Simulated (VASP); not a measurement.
# InSb3 (Fm-3m) in VASP: notebook

Aim: see how the results for InSb3 move with the level of theory and the settings. Levels: PBE+D3(BJ), r2SCAN+D3(BJ), RPBE+D3(BJ). Tasks: single point.

All numbers are computed with VASP 6.6.1; they aren't measurements. Logs are shortened: lines on timing, memory, paths and dates and some standing lists are left out, and cuts for length are marked.

### 1 The cell of the first run

Symmetry: Fm-3m, No. 225, cubic system. Conventional cell: a = 7.697 Å, b = 7.697 Å, c = 7.697 Å, α = 90.00°, β = 90.00°, γ = 90.00°. Within 4.4 Å of In (site symmetry m-3m) lie 14 Sb at 3.33 to 3.85 Å. Sb (site symmetry -43m) has 4 In at 3.33 Å and 10 Sb at 3.33 to 3.85 Å within 4.4 Å. Within 4.4 Å of Sb (site symmetry m-3m) lie 8 Sb at 3.33 Å and 6 In at 3.85 Å.

### 2 Single point, PBE+D3(BJ) (28.49 Å³/atom)

INCAR reads:

```
PREC = Accurate ; ENCUT = 520
EDIFF = 1E-6 ; ISMEAR = 0
SIGMA = 0.1 ; LREAL = False
LASPH = True ; NELM = 100
ALGO = Normal ; ISIF = 2
LWAVE = False ; LCHARG = False
GGA = PE ; IVDW = 12
NBANDS = 22
```

KPOINTS reads:

```
regular mesh
0
Gamma
  10 10 10
```

POSCAR reads:

```
InSb3
1.0
    0.0000000000      3.8482603007      3.8482603007
    3.8482603007      0.0000000000      3.8482603007
    3.8482603007      3.8482603007      0.0000000000
In Sb
1 3
Direct
    0.0000000000      0.0000000000      0.0000000000
    0.2500000000      0.2500000000      0.2500000000
    0.7500000000      0.7500000000      0.7500000000
    0.5000000000      0.5000000000      0.5000000000
```

Potentials or basis: VASP PAW PBE potentials, release 64 (In_d, Sb).

Started as:

```bash
> cat potpaw_PBE.64/In_d/POTCAR potpaw_PBE.64/Sb/POTCAR > POTCAR
> mpirun -np 1 vasp_std > vasp.out
```

OUTCAR:

```text
PREC = Accurate
   ENCUT = 520
   EDIFF = 1E-6
   ISMEAR = 0
   LREAL = False
   LASPH = True
   NELM = 100
   ISIF = 2
   GGA = PE
   IVDW = 12
 IVDW          = 12

 ion  position               nearest neighbor table
   1  0.000  0.000  0.000-   3 3.33   3 3.33   3 3.33   2 3.33   3 3.33   2 3.33   2 3.33   2 3.33
                             4 3.85   4 3.85   4 3.85   4 3.85   4 3.85   4 3.85
   2  0.250  0.250  0.250-   1 3.33   1 3.33   1 3.33   1 3.33   4 3.33   4 3.33   4 3.33   4 3.33

   3  0.750  0.750  0.750-   4 3.33   4 3.33   4 3.33   1 3.33   4 3.33   1 3.33   1 3.33   1 3.33

   4  0.500  0.500  0.500-   2 3.33   2 3.33   2 3.33   2 3.33   3 3.33   3 3.33   3 3.33   3 3.33
                             1 3.85   1 3.85   1 3.85   1 3.85   1 3.85   1 3.85

  LATTYP: Found a face centered cubic cell.
 ALAT       =     7.6965206014

  Lattice vectors:

 A1 = (   0.0000000000,   3.8482603007,   3.8482603007)
 A2 = (   3.8482603007,   0.0000000000,   3.8482603007)
 A3 = (   3.8482603007,   3.8482603007,   0.0000000000)

Analysis of symmetry for initial positions (statically):
=====================================================================
 Subroutine PRICEL returns:
 Original cell was already a primitive cell.

 Routine SETGRP: Setting up the symmetry group for a
 face centered cubic supercell.

 Subroutine GETGRP returns: Found 48 space group operations
 (whereof 48 operations were pure point group operations)
 out of a pool of 48 trial point group operations.

The static configuration has the point symmetry O_h .

Analysis of symmetry for dynamics (positions and initial velocities):
=====================================================================
 Subroutine PRICEL returns:
 Original cell was already a primitive cell.

 Routine SETGRP: Setting up the symmetry group for a
 face centered cubic supercell.

 Subroutine GETGRP returns: Found 48 space group operations
 (whereof 48 operations were pure point group operations)
 out of a pool of 48 trial point group operations.

The dynamic configuration has the point symmetry O_h .

 Subroutine INISYM returns: Found 48 space group operations
 (whereof 48 operations are pure point group operations),
 and found     1 'primitive' translations

----------------------------------------------------------------------------------------

                                     Primitive cell

  volume of cell :     113.9786

  direct lattice vectors                    reciprocal lattice vectors
     0.000000000  3.848260301  3.848260301    -0.129928841  0.129928841  0.129928841
     3.848260301  0.000000000  3.848260301     0.129928841 -0.129928841  0.129928841
     3.848260301  3.848260301  0.000000000     0.129928841  0.129928841 -0.129928841

  length of vectors
     5.442261909  5.442261909  5.442261909     0.225043354  0.225043354  0.225043354

  position of ions in fractional coordinates (direct lattice)
     0.000000000  0.000000000  0.000000000
     0.250000000  0.250000000  0.250000000
     0.750000000  0.750000000  0.750000000
     0.500000000  0.500000000  0.500000000

  ion indices of the primitive-cell ions
   primitive index   ion index
                 1           1
                 2           2
                 3           3
                 4           4

----------------------------------------------------------------------------------------

 KPOINTS: regular mesh

Automatic generation of k-mesh.
 Grid dimensions read from file:
 generate k-points for:   10   10   10

 Generating k-lattice:

  Cartesian coordinates                     Fractional coordinates (reciprocal lattice)
    -0.012992884  0.012992884  0.012992884     0.100000000  0.000000000  0.000000000
     0.012992884 -0.012992884  0.012992884     0.000000000  0.100000000  0.000000000
     0.012992884  0.012992884 -0.012992884     0.000000000  0.000000000  0.100000000

  Length of vectors
     0.022504335  0.022504335  0.022504335

  Shift w.r.t. Gamma in fractional coordinates (k-lattice)
     0.000000000  0.000000000  0.000000000

 Subroutine IBZKPT returns following result:
 ===========================================

 Found     47 irreducible k-points:

 Following reciprocal coordinates:
            Coordinates               Weight
  0.000000  0.000000  0.000000      1.000000
  0.100000  0.000000  0.000000      8.000000
  0.200000  0.000000  0.000000      8.000000
  0.300000  0.000000  0.000000      8.000000
  0.400000  0.000000  0.000000      8.000000
  0.500000  0.000000  0.000000      4.000000
[... 16 lines left out ...]
  0.300000  0.300000  0.000000      6.000000
  0.400000  0.300000  0.000000     24.000000
 [... further k-points ...]
   k-points           NKPTS =     47   k-points in BZ     NKDIM =     47   number of bands    NBANDS=     22
   number of dos      NEDOS =    301   number of ions     NIONS =      4
   total plane-waves  NPLWV =  64000
   dimension x,y,z NGX =    40 NGY =   40 NGZ =   40
[... 83 lines left out ...]
      1      -7.0162      2.00000
      2      -7.0147      2.00000
      3      -7.0147      2.00000
      4      -6.9887      2.00000
      5      -6.9887      2.00000
      6      -4.4075      2.00000
[... 14 lines left out ...]
     21      13.1795      0.00000
     22      13.6882      0.00000

 k-point     3 :       0.2000    0.0000    0.0000
  band No.  band energies     occupation
      1      -7.0191      2.00000
      2      -7.0135      2.00000
      3      -7.0135      2.00000
      4      -6.9890      2.00000
      5      -6.9890      2.00000
      6      -4.1977      2.00000
[... 14 lines left out ...]
     21      12.0077      0.00000
     22      13.1955      0.00000

 k-point     4 :       0.3000    0.0000    0.0000
  band No.  band energies     occupation
      1      -7.0229      2.00000
      2      -7.0121      2.00000
      3      -7.0121      2.00000
      4      -6.9892      2.00000
      5      -6.9892      2.00000
      6      -3.8565      2.00000
[... 14 lines left out ...]
     21      12.1698      0.00000
     22      13.2280      0.00000

 k-point     5 :       0.4000    0.0000    0.0000
  band No.  band energies     occupation
      1      -7.0262      2.00000
      2      -7.0112      2.00000
      3      -7.0112      2.00000
      4      -6.9893      2.00000
      5      -6.9893      2.00000
      6      -3.4161      2.00000
[... 14 lines left out ...]
     21      12.3813      0.00000
     22      14.4729      0.00000

 k-point     6 :       0.5000    0.0000    0.0000
  band No.  band energies     occupation
      1      -7.0275      2.00000
      2      -7.0108      2.00000
      3      -7.0108      2.00000
      4      -6.9893      2.00000
      5      -6.9893      2.00000
      6      -3.0980      2.00000
[... 14 lines left out ...]
     21      12.9304      0.00000
     22      15.6048      0.00000

 k-point     7 :       0.1000    0.1000    0.0000
  band No.  band energies     occupation
      1      -7.0170      2.00000
      2      -7.0143      2.00000
      3      -7.0143      2.00000
      4      -6.9892      2.00000
      5      -6.9884      2.00000
      6      -4.3840      2.00000
[... 324 lines left out ...]
      6      -2.9028      2.00000
[... 14 lines left out ...]
     21      12.4920      0.00000
     22      15.1940      0.00000

 k-point    21 :      -0.3000    0.2000    0.0000
  band No.  band energies     occupation
      1      -7.0222      2.00000
      2      -7.0154      2.00000
      3      -7.0101      2.00000
      4      -6.9905      2.00000
      5      -6.9900      2.00000
      6      -3.3294      2.00000
[... 14 lines left out ...]
     21      12.5789      0.00000
     22      14.1755      0.00000

 k-point    22 :      -0.2000    0.2000    0.0000
  band No.  band energies     occupation
      1      -7.0214      2.00000
      2      -7.0140      2.00000
      3      -7.0115      2.00000
      4      -6.9902      2.00000
      5      -6.9894      2.00000
      6      -3.7405      2.00000
[... 14 lines left out ...]
     21      13.0163      0.00000
     22      13.0650      0.00000

 k-point    23 :       0.3000    0.3000    0.0000
  band No.  band energies     occupation
      1      -7.0280      2.00000
      2      -7.0089      2.00000
      3      -7.0089      2.00000
      4      -6.9942      2.00000
      5      -6.9872      2.00000
      6      -3.6454      2.00000
[... 14 lines left out ...]
     21      11.6084      0.00000
     22      11.7480      0.00000

 k-point    24 :       0.4000    0.3000    0.0000
  band No.  band energies     occupation
      1      -7.0298      2.00000
      2      -7.0086      2.00000
      3      -7.0077      2.00000
      4      -6.9954      2.00000
      5      -6.9871      2.00000
      6      -3.3127      2.00000
[... 14 lines left out ...]
     21      11.7666      0.00000
     22      12.3153      0.00000

 [... further k-points ...]

------------------------ aborting loop because EDIFF is reached ----------------------------------------

 Edisp (eV)   -1.77963

 E8    (eV) :    -0.8367

  FORCE on cell =-STRESS in cart. coord.  units (eV):
  Direction    XX          YY          ZZ          XY          YZ          ZX
  --------------------------------------------------------------------------------------
  -------------------------------------------------------------------------------------
  Total      -3.30155    -3.30155    -3.30155     0.00000    -0.00000     0.00000
  in kB     -46.40931   -46.40931   -46.40931     0.00000    -0.00000     0.00000
  external pressure =      -46.41 kB  Pullay stress =        0.00 kB

 VOLUME and BASIS-vectors are now :
 -----------------------------------------------------------------------------
  energy-cutoff  :      520.00
  volume of cell :      113.98
      direct lattice vectors                 reciprocal lattice vectors
     0.000000000  3.848260301  3.848260301    -0.129928841  0.129928841  0.129928841
     3.848260301  0.000000000  3.848260301     0.129928841 -0.129928841  0.129928841
     3.848260301  3.848260301  0.000000000     0.129928841  0.129928841 -0.129928841

 POSITION                                       TOTAL-FORCE (eV/Angst)
 -----------------------------------------------------------------------------------
      0.00000      0.00000      0.00000         0.000000     -0.000000     -0.000000
      1.92413      1.92413      1.92413        -0.000000      0.000000     -0.000000
      5.77239      5.77239      5.77239         0.000000      0.000000      0.000000
      3.84826      3.84826      3.84826         0.000000     -0.000000     -0.000000
 -----------------------------------------------------------------------------------
    total drift:                               -0.000000      0.000000      0.000000

  FREE ENERGIE OF THE ION-ELECTRON SYSTEM (eV)
  ---------------------------------------------------
  free  energy   TOTEN  =       -16.0503085421 eV

  energy  without entropy=      -16.0383522374  energy(sigma->0) =      -16.04433039
```

It took 77 s on 1 thread of Intel Xeon 8481C, shared host; peak memory 0.31 GiB.

What came out:

- Free energy: -16.0503 eV
- Pressure: -4.6 GPa
- Band gap on the k mesh: zero (bands 14 and 15 overlap by 3.29 eV)
- Dispersion energy per atom: -0.445 eV

Caveat: the cell stands under tension; spin-orbit coupling is left out, which moves the levels of the heavy elements.

### 3 Single point, r2SCAN+D3(BJ)

POSCAR is that of step 2.

INCAR.step1 reads:

```
PREC = Accurate
ENCUT = 520
ISMEAR = 0
SIGMA = 0.1
LREAL = F
LASPH = T
NELM = 60
NBANDS = 22
GGA = PE
ALGO = Normal
EDIFF = 1E-4
LWAVE = T
LCHARG = F
```

INCAR.step2 reads:

```
PREC = Accurate
ENCUT = 520
EDIFF = 1E-7
ISMEAR = 0
SIGMA = 0.1
LREAL = F
LASPH = T
NELM = 60
ALGO = Normal
ISIF = 2
LWAVE = F
LCHARG = T
METAGGA = R2SCAN
LMIXTAU = T
IVDW = 12
VDW_S6 = 1.0
VDW_S8 = 0.78981345
VDW_A1 = 0.49484001
VDW_A2 = 5.73083694
LELF = T
LVHAR = T
NBANDS = 22
ISTART = 1
```

KPOINTS reads:

```
Automatic mesh
0
Gamma
  10 10 10
```

Potentials or basis: VASP PAW PBE potentials, release 64 (In_d, Sb).

Started as:

```bash
> cat potpaw_PBE.64/In_d/POTCAR potpaw_PBE.64/Sb/POTCAR > POTCAR
> cp INCAR.step1 INCAR
> mpirun -np 1 vasp_std > vasp.out
> cp INCAR.step2 INCAR
> mpirun -np 1 vasp_std > vasp.out
```

Run time: 6.3 min. Hardware: 1 thread of Intel Xeon 8481C, shared host; peak memory 0.34 GiB.

Results (log left out):

```
Free energy                : -99.4417 eV
Pressure                   : -4.2 GPa
Band gap on the k mesh     : zero (bands 14 and 15 overlap by 3.40 eV)
Dispersion energy per atom : -0.210 eV
```

Levels at points of the mesh, in eV from the Fermi level:
| k point | band 11 | band 12 | band 13 | band 14 | band 15 | band 16 | band 17 | band 18 |
| --- | --- | --- | --- | --- | --- | --- | --- | --- |
| (0.00, 0.00, 0.00) | -2.49 | -2.40 | -2.40 | -2.40 | -2.38 | -0.66 | -0.66 | -0.66 |
| (0.50, 0.00, 0.00) | -3.47 | -2.58 | -2.58 | -0.28 | -0.18 | 1.97 | 1.97 | 3.27 |
| (0.50, 0.50, 0.00) | -5.08 | 0.37 | 0.80 | 0.80 | 1.26 | 1.61 | 1.80 | 1.80 |

Caveat: the cell stands under tension; the PAW data sets were made with another functional, which shifts forces and pressure a little; spin-orbit coupling is left out, which moves the levels of the heavy elements.

### 4 Single point, PBE+D3(BJ)

This run uses another cell than the first one, of 27.32 Å³/atom.

INCAR reads:

```
PREC = Accurate ; ENCUT = 500
EDIFF = 1E-6 ; ISMEAR = 0
SIGMA = 0.1 ; LREAL = False
LASPH = True ; NELM = 120
ALGO = Normal ; ISIF = 2
LWAVE = False ; LCHARG = False
GGA = PE ; IVDW = 12
NBANDS = 22 ; GGA_COMPAT = False
```

KPOINTS reads:

```
regular mesh
0
Gamma
  10 10 10
```

POSCAR reads:

```
InSb3
1.0
    0.0000000000      3.7945550000      3.7945550000
    3.7945550000      0.0000000000      3.7945550000
    3.7945550000      3.7945550000      0.0000000000
In Sb
1 3
Direct
    0.0000000000      0.0000000000      0.0000000000
    0.2500000000      0.2500000000      0.2500000000
    0.7500000000      0.7500000000      0.7500000000
    0.5000000000      0.5000000000      0.5000000000
```

Started as:

```bash
> cat potpaw_PBE.64/In_d/POTCAR potpaw_PBE.64/Sb/POTCAR > POTCAR
> mpirun -np 1 vasp_std > vasp.out
```

It took 67 s on 1 thread of Intel Xeon Platinum 8259CL at 2.50GHz (Skylake/Cascade Lake), shared host; peak memory 0.3 GiB.

It converged, with:

* Free energy: -16.1621 eV
* Pressure: -2.9 GPa
* Band gap on the k mesh: zero (bands 14 and 15 overlap by 3.42 eV)
* Dispersion energy per atom: -0.464 eV

Levels at points of the mesh, in eV from the Fermi level:
| k point | band 10 | band 11 | band 12 | band 13 | band 14 | band 15 | band 16 | band 17 | band 18 | band 19 |
| --- | --- | --- | --- | --- | --- | --- | --- | --- | --- | --- |
| (0.00, 0.00, 0.00) | -2.46 | -2.46 | -2.35 | -2.35 | -2.35 | -2.30 | -0.67 | -0.67 | -0.67 | 3.48 |
| (0.50, 0.00, 0.00) | -3.40 | -3.40 | -2.59 | -2.59 | -0.23 | -0.07 | 1.94 | 1.94 | 3.07 | 3.07 |
| (0.50, 0.50, 0.00) | -5.04 | -5.04 | 0.37 | 0.91 | 0.91 | 1.26 | 1.72 | 1.83 | 1.83 | 4.14 |

Caveat: spin-orbit coupling is left out, which moves the levels of the heavy elements.

### 5 Single point, RPBE+D3(BJ)

This run uses another cell than the first one, of 27.32 Å³/atom.

INCAR reads:

```
PREC     = Accurate       # precision mode
ENCUT    = 500            # plane-wave cutoff, eV
EDIFF    = 1E-6           # SCF threshold, eV
ISMEAR   = 0              # smearing method
SIGMA    = 0.1            # smearing width, eV
LREAL    = F              # projectors in reciprocal space
LASPH    = T              # aspherical terms in the spheres
NELM     = 120            # most SCF steps
ALGO     = Normal         # electronic algorithm
ISIF     = 2              # what is computed and relaxed
LWAVE    = F              # write WAVECAR
LCHARG   = T              # write CHGCAR
GGA      = RP             # functional
IVDW     = 12             # dispersion correction
LELF     = T              # ELF
LVHAR    = T            
NBANDS   = 22             # bands
GGA_COMPAT= F
```

KPOINTS is that of step 4.

POSCAR is that of step 4.

Started as:

```bash
> cat potpaw_PBE.64/In_d/POTCAR potpaw_PBE.64/Sb/POTCAR > POTCAR
> mpirun -np 1 vasp_std > vasp.out
```

Wall time 71 s (1 thread of Intel Xeon Platinum 8259CL at 2.50GHz (Skylake/Cascade Lake), shared host); peak memory 0.3 GiB.

It converged, with:

| Quantity | Value |
| --- | --- |
| Free energy | -21.8524 eV |
| Pressure | -20.7 GPa |
| Band gap on the k mesh | zero (bands 14 and 15 overlap by 3.36 eV) |
| Dispersion energy per atom | -2.268 eV |

Levels at points of the mesh, in eV from the Fermi level:
```csv
k point,band 10,band 11,band 12,band 13,band 14,band 15,band 16,band 17,band 18,band 19
"(0.00, 0.00, 0.00)",-2.48,-2.48,-2.36,-2.36,-2.36,-2.24,-0.67,-0.67,-0.67,3.44
"(0.50, 0.00, 0.00)",-3.42,-3.42,-2.60,-2.60,-0.22,-0.05,1.94,1.94,3.07,3.07
"(0.50, 0.50, 0.00)",-5.05,-5.05,0.38,0.90,0.90,1.28,1.72,1.84,1.84,4.17
```

Caveat: the cell stands under tension; the dispersion term is far too large for a dense solid, which distorts pressure and volume; the PAW data sets were made with another functional, which shifts forces and pressure a little; spin-orbit coupling is left out, which moves the levels of the heavy elements.

### 6 Overview

| level | cell | cutoff (eV) | gap on the mesh (eV) | pressure (GPa) |
| --- | --- | --- | --- | --- |
| PBE+D3(BJ) | a = 5.442 Å, angles 60.0°, 4 atoms | 520 | none | -4.6 |
| r2SCAN+D3(BJ) | a = 5.442 Å, angles 60.0°, 4 atoms | 520 | none | -4.2 |
| PBE+D3(BJ) | a = 5.366 Å, angles 60.0°, 4 atoms | 500 | none | -2.9 |
| RPBE+D3(BJ) | a = 5.366 Å, angles 60.0°, 4 atoms | 500 | none | -20.7 |

Alike in all rows: task single point; potentials or basis VASP PAW PBE potentials, release 64 (In_d, Sb); no spin polarisation; k mesh 10 × 10 × 10; smearing gaussian 0.1 eV.

Caveats: spin-orbit coupling is left out, which moves the levels of the heavy elements; the cell stands under tension (at least some runs); the PAW data sets were made with another functional, which shifts forces and pressure a little (at least some runs); the dispersion term is far too large for a dense solid, which distorts pressure and volume (at least some runs).

Absolute energies hang on the potentials; compare differences alone.
